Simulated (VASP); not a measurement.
Input of a VASP 6.6.1 run:

Contents of INCAR:

```
SYSTEM = BiSb4
ALGO     = Normal         ! electronic algorithm
EDIFF    = 1E-6           ! SCF threshold, eV
EDIFFG   = -0.08          ! ionic threshold
ENCUT    = 600            ! plane-wave cutoff, eV
GGA      = PE             ! functional
IBRION   = 2              ! ionic algorithm
ISIF     = 3              ! what is computed and relaxed
ISMEAR   = 0              ! smearing method
LASPH    = .True.         ! aspherical terms in the spheres
LCHARG   = .False.        ! write CHGCAR
LREAL    = .False.        ! projectors in reciprocal space
LWAVE    = .False.        ! write WAVECAR
NELM     = 100            ! most SCF steps
NSW      = 36             ! ionic steps
PREC     = Accurate       ! precision mode
SIGMA    = 0.2            ! smearing width, eV
```

Contents of KPOINTS:

```
k-points
0
Gamma
  4 4 4
  0 0 0
```

Contents of POSCAR:

```
BiSb4
1.0
    2.5479886600      1.4710819400      6.5655221200
   -2.5479886600      1.4710819400      6.5655221200
    0.0000000000     -2.9421638800      6.5655221200
Sb Bi
4 1
Direct
    0.1992198500      0.1992198500      0.1992198500
    0.8007801500      0.8007801500      0.8007801500
    0.6531836500      0.6531836500      0.6531836500
    0.3468163500      0.3468163500      0.3468163500
    0.5000000000      0.5000000000      0.5000000000
```

Potentials or basis: VASP PAW PBE potentials, release 64 (Sb, Bi_d).

The run is started by

```console
$ cat potpaw_PBE.64/Sb/POTCAR potpaw_PBE.64/Bi_d/POTCAR > POTCAR
$ mpirun -np 1 vasp_std > vasp.out
```

Question: What does it give for the band gap on the k mesh?

Answer: Zero (an odd number of electrons rules out a gap without spin polarisation).

Question: Estimate the relaxed cell.

Answer: a = 8.209 Å, b = 8.209 Å, c = 8.209 Å, α = 37.92°, β = 37.92°, γ = 37.92°.

Question: Estimate the relaxed volume.

Answer: 37.51 Å³/atom.

Forces on the atoms (eV/Å):
```
Sb   0.000  0.000  0.062
Sb   0.000  0.000 -0.062
Sb   0.000  0.000  0.065
Sb   0.000  0.000 -0.065
Bi   0.000  0.000  0.000
```

Caveat: the k points lie up to 0.35 Å⁻¹ apart in the final cell, too coarse for converged energies and pressures of a metal; the volume moved by over 15 % at a fixed basis, so the end points are rough; spin-orbit coupling is left out, which moves the levels of the heavy elements; an odd number of electrons without spin polarisation forces a metal; a magnetic or distorted state may lie lower; the relaxation stopped at a loose force limit of 0.08 eV/Å, so its end isn't a converged minimum.

Time and hardware: the PBE cell relaxation behind this (5 atoms in its input) took 28 min on one MPI rank of virtual AMD Turin. The host was shared with other jobs, which can slow a run.
